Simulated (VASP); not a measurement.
# Si3Br (P-6m2) in VASP: relaxation of cell and atoms with PBE

Aim: the relaxation of cell and atoms of Si3Br with PBE.

All numbers are computed with VASP 6.6.1; they aren't measurements. Logs are shortened: lines on timing, memory, paths and dates and some standing lists are left out, and cuts for length are marked.

## 1. The cell of the first run

Symmetry: P-6m2, No. 187, hexagonal system. Conventional cell: a = 3.071 Å, b = 3.071 Å, c = 10.036 Å, α = 90.00°, β = 90.00°, γ = 120.00°. Within 4.0 Å of Si (site symmetry -6m2) lie 12 Si at 3.06 to 3.07 Å. Si (site symmetry 3m) has 9 Si at 3.06 to 3.07 Å and 3 Br at 3.08 Å within 4.0 Å. Within 4.0 Å of Br (site symmetry -6m2) lie 6 Br at 3.07 Å and 6 Si at 3.08 Å.

The cell was generated, and may not be a known phase.

## 2. Relaxation of cell and atoms, PBE

INCAR

```
SYSTEM = Si3Br
PREC     = Accurate       ! precision mode
ENCUT    = 500            ! plane-wave cutoff, eV
EDIFF    = 1E-7           ! SCF threshold, eV
ISMEAR   = 0              ! smearing method
SIGMA    = 0.2            ! smearing width, eV
LREAL    = .FALSE.        ! projectors in reciprocal space
LASPH    = .TRUE.         ! aspherical terms in the spheres
NELM     = 120            ! most SCF steps
ALGO     = Normal         ! electronic algorithm
ISIF     = 3              ! what is computed and relaxed
LWAVE    = .FALSE.        ! write WAVECAR
LCHARG   = .FALSE.        ! write CHGCAR
GGA      = PE             ! functional
IBRION   = 2              ! ionic algorithm
NSW      = 36             ! ionic steps
EDIFFG   = -0.08          ! ionic threshold
GGA_COMPAT= .FALSE.      
NELMIN   = 4
```

KPOINTS

```
regular mesh
0
G
  7 7 2
  0 0 0
```

POSCAR

```
Si3Br
1.0
    3.0705336500      0.0000000000      0.0000000000
   -1.5352668300      2.6591601500      0.0000000000
    0.0000000000      0.0000000000     10.0364519200
Si Br
3 1
Direct
    0.0000000000      0.0000000000      0.5000000000
    0.6666666700      0.3333333300      0.2509830000
    0.6666666700      0.3333333300      0.7490170000
    0.0000000000      0.0000000000      0.0000000000
```

Potentials or basis: VASP PAW PBE potentials, release 64 (Si, Br).

Run with:

```sh
$ cat potpaw_PBE.64/Si/POTCAR potpaw_PBE.64/Br/POTCAR > POTCAR
$ mpirun -np 1 vasp_std > vasp.out
```

OUTCAR:

```text
SYSTEM = Si3Br
   PREC = Accurate
   ENCUT = 500
   EDIFF = 1E-7
   ISMEAR = 0
   LREAL = .FALSE.
   LASPH = .TRUE.
   NELM = 120
   ISIF = 3
   GGA = PE
   IBRION = 2
   NSW = 36
   EDIFFG = -0.08
   NELMIN = 4

 ion  position               nearest neighbor table
   1  0.000  0.000  0.500-   2 3.06   3 3.06   2 3.06   3 3.06   2 3.06   3 3.06
   2  0.667  0.333  0.251-   1 3.06   1 3.06   1 3.06
   3  0.667  0.333  0.749-   1 3.06   1 3.06   1 3.06
   4  0.000  0.000  0.000-

  LATTYP: Found a hexagonal cell.
 ALAT       =     3.0705336500
 C/A-ratio  =     3.2686344017

  Lattice vectors:

 A1 = (   3.0705336500,   0.0000000000,   0.0000000000)
 A2 = (  -1.5352668300,   2.6591601500,   0.0000000000)
 A3 = (   0.0000000000,   0.0000000000,  10.0364519200)

Analysis of symmetry for initial positions (statically):
=====================================================================
 Subroutine PRICEL returns:
 Original cell was already a primitive cell.

 Routine SETGRP: Setting up the symmetry group for a
 hexagonal supercell.

 Subroutine GETGRP returns: Found 12 space group operations
 (whereof 12 operations were pure point group operations)
 out of a pool of 24 trial point group operations.

The static configuration has the point symmetry D_3h.

Analysis of symmetry for dynamics (positions and initial velocities):
=====================================================================
 Subroutine PRICEL returns:
 Original cell was already a primitive cell.

 Routine SETGRP: Setting up the symmetry group for a
 hexagonal supercell.

 Subroutine GETGRP returns: Found 12 space group operations
 (whereof 12 operations were pure point group operations)
 out of a pool of 24 trial point group operations.

The dynamic configuration has the point symmetry D_3h.

 Subroutine INISYM returns: Found 12 space group operations
 (whereof 12 operations are pure point group operations),
 and found     1 'primitive' translations

----------------------------------------------------------------------------------------

                                     Primitive cell

  volume of cell :      81.9480

  direct lattice vectors                    reciprocal lattice vectors
     3.070533650  0.000000000  0.000000000     0.325676288  0.188029292  0.000000000
    -1.535266830  2.659160150  0.000000000     0.000000000  0.376058584  0.000000000
     0.000000000  0.000000000 10.036451920     0.000000000  0.000000000  0.099636805

  length of vectors
     3.070533650  3.070533658 10.036451920     0.376058585  0.376058584  0.099636805

  position of ions in fractional coordinates (direct lattice)
     0.000000000  0.000000000  0.500000000
     0.666666670  0.333333330  0.250983000
     0.666666670  0.333333330  0.749017000
     0.000000000  0.000000000  0.000000000

  ion indices of the primitive-cell ions
   primitive index   ion index
                 1           1
                 2           2
                 3           3
                 4           4

----------------------------------------------------------------------------------------

 KPOINTS: regular mesh

Automatic generation of k-mesh.
 Grid dimensions read from file:
 generate k-points for:    7    7    2

 Generating k-lattice:

  Cartesian coordinates                     Fractional coordinates (reciprocal lattice)
     0.046525184  0.026861327  0.000000000     0.142857143  0.000000000  0.000000000
     0.000000000  0.053722655  0.000000000     0.000000000  0.142857143  0.000000000
     0.000000000  0.000000000  0.049818402     0.000000000  0.000000000  0.500000000

  Length of vectors
     0.053722655  0.053722655  0.049818402

  Shift w.r.t. Gamma in fractional coordinates (k-lattice)
     0.000000000  0.000000000  0.000000000

 Subroutine IBZKPT returns following result:
 ===========================================

 Found     16 irreducible k-points:

 Following reciprocal coordinates:
            Coordinates               Weight
  0.000000  0.000000  0.000000      1.000000
  0.142857  0.000000  0.000000      6.000000
  0.285714  0.000000  0.000000      6.000000
  0.428571  0.000000  0.000000      6.000000
  0.142857  0.142857  0.000000      6.000000
  0.285714  0.142857  0.000000     12.000000
[... 8 lines left out ...]
  0.428571  0.142857  0.500000      6.000000
  0.285714  0.285714  0.500000      6.000000
   k-points           NKPTS =     16   k-points in BZ     NKDIM =     16   number of bands    NBANDS=     13
   number of dos      NEDOS =    301   number of ions     NIONS =      4
   total plane-waves  NPLWV =  46080
   dimension x,y,z NGX =    24 NGY =   24 NGZ =   80
   dimension x,y,z NGXF=    48 NGYF=   48 NGZF=  160
   ions per type =               3   1
   NGX,Y,Z   is equivalent  to a cutoff of  12.99, 12.99, 13.25 a.u.
   NGXF,Y,Z  is equivalent  to a cutoff of  25.99, 25.99, 26.50 a.u.
 SYSTEM =  Si3Br
   PREC   = accura    normal or accurate (medium, high low for compatibility)
   ISTART =      0    job   : 0-new  1-cont  2-samecut
   ICHARG =      2    charge: 1-file 2-atom 10-const
   ISPIN  =      1    spin polarized calculation?
   LNONCOLLINEAR =      F non collinear calculations
   LSORBIT =      F    spin-orbit coupling
   LASPH  =      T    aspherical Exc in radial PAW
   ENCUT  =  500.0 eV  36.75 Ry    6.06 a.u.   5.60  5.60 18.30*2*pi/ulx,y,z
   NELM   =    120;   NELMIN=  4; NELMDL= -5     # of ELM steps
   EDIFF  = 0.1E-06   stopping-criterion for ELM
   LREAL  =      F    real-space projection
   EDIFFG = -.8E-01   stopping-criterion for IOM
   NSW    =     36    number of steps for IOM
   IBRION =      2    ionic relax: 0-MD 1-quasi-New 2-CG
   NFREE  =      1    steps in history (QN), initial steepest desc. (CG)
   ISIF   =      3    stress and relaxation
   ISYM   =      2    0-nonsym 1-usesym 2-fastsym
   POTIM  = 0.5000    time-step for ionic-motion
   TEBEG  =    0.0;   TEEND  =   0.0 temperature during run
   PSTRESS=    0.0 pullay stress
   NELECT =      19.0000    total number of electrons
   NUPDOWN=      -1.0000    fix difference up-down
   EMIN   =  10.00;   EMAX   =-10.00  energy-range for DOS
   EFERMI =   0.00;   METHOD = LEGACY
   ISMEAR =     0;   SIGMA  =   0.20  broadening in eV -4-tet -1-fermi 0-gaus
   EFERMI_NEDOS =   21; number of points for ismear=-14 and -15
   IALGO  =     38    algorithm
   IMIX   =      4    mixing-type and parameters
     AMIX     =   0.40;   BMIX     =  1.00
     AMIX_MAG =   1.60;   BMIX_MAG =  1.00
  volume/ion in A,a.u.               =      20.49       138.25
  Fermi-wavevector in a.u.,A,eV,Ry     =   1.005726  1.900547 13.762097  1.011486
  Thomas-Fermi vector in A             =   2.138424
   LORBIT       =      0    0 simple, 1 ext, 2 COOP (PROOUT), +10 PAW based schemes
   GGA     = PE    functional components
   LHFCALC =     F    Hartree Fock is set to
   AEXX    =    0.0000 exact exchange contribution
   IVDW    =     0    specifies the selected vdW correction
   LEPSILON=     F    determine dielectric tensor
   LRPA    =     F    only Hartree local field effects (RPA)
 conjugate gradient relaxation of ions
 non-spin polarized calculation
 Gauss-broadening in eV      SIGMA  =   0.20
  energy-cutoff  :      500.00
  volume of cell :       81.95
 maximum number of plane-waves:      2113
 NGX is ok and might be reduce to    24
   NGX = 11   NGY = 11   NGZ = 37

--------------------------------------- Ionic step        1  -------------------------------------------

 number of electron      19.0000000 magnetization

 Free energy of the ion-electron system (eV)
  ---------------------------------------------------
  ext. energy  EPLUGINS =         0.00000000
  ---------------------------------------------------
  free energy    TOTEN  =       -14.64970325 eV

  energy without entropy =      -14.60779256  energy(sigma->0) =      -14.62874790

 E-fermi :   5.9439     XC(G=0):  -9.9941

 val. band max:        5.7791858734   @ k =   0.2857   0.2857   0.0000
 cond. band min:       6.0089288651   @ k =   0.1429   0.0000   0.0000
 fundamental gap:      0.2297429917
 Fermi energy:         5.9438528645

 k-point     1 :       0.0000    0.0000    0.0000
  band No.  band energies     occupation
      1     -10.7282      2.00000
      2      -5.2427      2.00000
      3      -4.4150      2.00000
      4      -1.8088      2.00000
      5       0.1252      2.00000
      6       5.1368      2.00000
      7       6.1959      0.07474
      8       6.4046      0.00112
      9       6.4046      0.00112
     10      11.8390      0.00000
     11      11.8390      0.00000
     12      11.9346      0.00000
     13      12.4266      0.00000
[... 345 lines left out ...]
  FREE ENERGIE OF THE ION-ELECTRON SYSTEM (eV)
  ---------------------------------------------------
  free  energy   TOTEN  =       -14.8215558237 eV

  energy  without entropy=      -14.7727621600  energy(sigma->0) =      -14.79715899

[... ionic steps 4 to 13 ...]

--------------------------------------- Ionic step       14  -------------------------------------------

 number of electron      18.9999999 magnetization

------------------------ aborting loop because EDIFF is reached ----------------------------------------

  FORCE on cell =-STRESS in cart. coord.  units (eV):
  Direction    XX          YY          ZZ          XY          YZ          ZX
  --------------------------------------------------------------------------------------
  -------------------------------------------------------------------------------------
  Total        0.2913633      0.2913633     -0.0461819     -0.0000000     -0.0000000     -0.0000000
  in kB        6.0601062      6.0601063     -0.9605436     -0.0000000     -0.0000000     -0.0000000
  external PRESSURE =       3.7198896 kB  Pullay stress =       0.0000000 kB
[... 61 lines left out ...]
  energy  without entropy=      -15.3103890706  energy(sigma->0) =      -15.33419915

--------------------------------------- Ionic step       16  -------------------------------------------

 number of electron      18.9999999 magnetization

 Free energy of the ion-electron system (eV)
  ---------------------------------------------------
  ext. energy  EPLUGINS =         0.00000000
  ---------------------------------------------------
  free energy    TOTEN  =       -15.35935656 eV

  energy without entropy =      -15.31194492  energy(sigma->0) =      -15.33565074

 E-fermi :   6.1520     XC(G=0): -10.0684

 val. band max:        6.1121856029   @ k =   0.1429   0.1429   0.0000
 cond. band min:       6.1777456530   @ k =   0.4286   0.0000   0.5000
 fundamental gap:      0.0655600501
 Fermi energy:         6.1519548802

 k-point     1 :       0.0000    0.0000    0.0000
  band No.  band energies     occupation
      1     -10.2019      2.00000
      2      -7.1093      2.00000
      3      -4.7915      2.00000
      4      -0.8771      2.00000
      5       0.8743      2.00000
      6       4.6076      2.00000
      7       7.6795      0.00000
      8       7.6796      0.00000
      9       7.9550      0.00000
     10      11.3840      0.00000
     11      11.3840      0.00000
     12      13.2073      0.00000
     13      13.5675      0.00000
[... 269 lines left out ...]
  FREE ENERGIE OF THE ION-ELECTRON SYSTEM (eV)
  ---------------------------------------------------
  free  energy   TOTEN  =       -15.3593565628 eV

  energy  without entropy=      -15.3119449231  energy(sigma->0) =      -15.33565074

 reached required accuracy - stopping structural energy minimisation
```

Run time: 4 min. Hardware: 1 thread of Intel Xeon 8481C, shared host; peak memory 0.21 GiB.

What came out:

```yaml
Free_energy: -15.3594 eV
Relaxed_volume: 19.30 Å³/atom
Relaxed_cell: a = 2.974 Å, b = 2.974 Å, c = 10.081 Å, α = 90.00°, β = 90.00°, γ = 120.00°
Space_group_after_relaxing_to_0.1_Å: P-6m2 (No. 187)
Energy_gained_by_relaxing: 177.4 meV/atom
Ionic_steps: 16
Pressure_after_relaxing: 0.3 GPa
Largest_force_after_relaxing: 0.076 eV/Å
Band_gap_on_the_k_mesh: zero (an odd number of electrons rules out a gap without spin polarisation)
```

Forces in eV/Å, atoms in the order of the input:
```
Si   0.000  0.000  0.000
Si   0.000  0.000  0.076
Si   0.000  0.000 -0.076
Br   0.000  0.000  0.000
```

Stress tensor (GPa, compression positive):
```
0.42 0.00 0.00
0.00 0.42 0.00
0.00 0.00 0.06
```

Step by step:
```
step  energy change (eV)  largest force (eV/Å)  pressure (GPa)  volume (Å³)
   1              0.0000                0.4147           -4.97        81.95
   2             -0.1616                0.6080           -0.94        74.64
   3             -0.1719                0.6834            0.58        72.56
   4             -0.2241                0.7040            0.63        72.04
   5             -0.3573                0.6291            1.75        70.49
   6             -0.4759                0.0563            7.62        67.46
   7             -0.4879                0.4298            4.44        68.65
   8             -0.4966                0.2121            5.56        68.16
   9             -0.5278                0.1531            5.13        68.85
  10             -0.6043                0.1138            4.18        70.94
  11             -0.6770                0.4047            2.97        75.25
  12             -0.6784                0.3003            3.08        74.65
  13             -0.7036                0.0517            1.44        76.04
  14             -0.7083                0.1054            0.37        77.03
  15             -0.7083                0.0982            0.42        76.98
  16             -0.7097                0.0761            0.30        77.20
```

Final structure:
```
Si Br
1.0
     2.97381    0.00000    0.00000
    -1.48690    2.57539    0.00000
     0.00000    0.00000   10.08066
Si Br
3 1
Cartesian
  0.0000 0.0000 5.0403
  1.4869 0.8585 3.1008
  1.4869 0.8585 6.9799
  0.0000 0.0000 0.0000
```

Caveat: an odd number of electrons without spin polarisation forces a metal; a magnetic or distorted state may lie lower; the relaxation stopped at a loose force limit of 0.08 eV/Å, so its end isn't a converged minimum.

The gap in the log of VASP goes by the Fermi energy; the results here count the filled bands.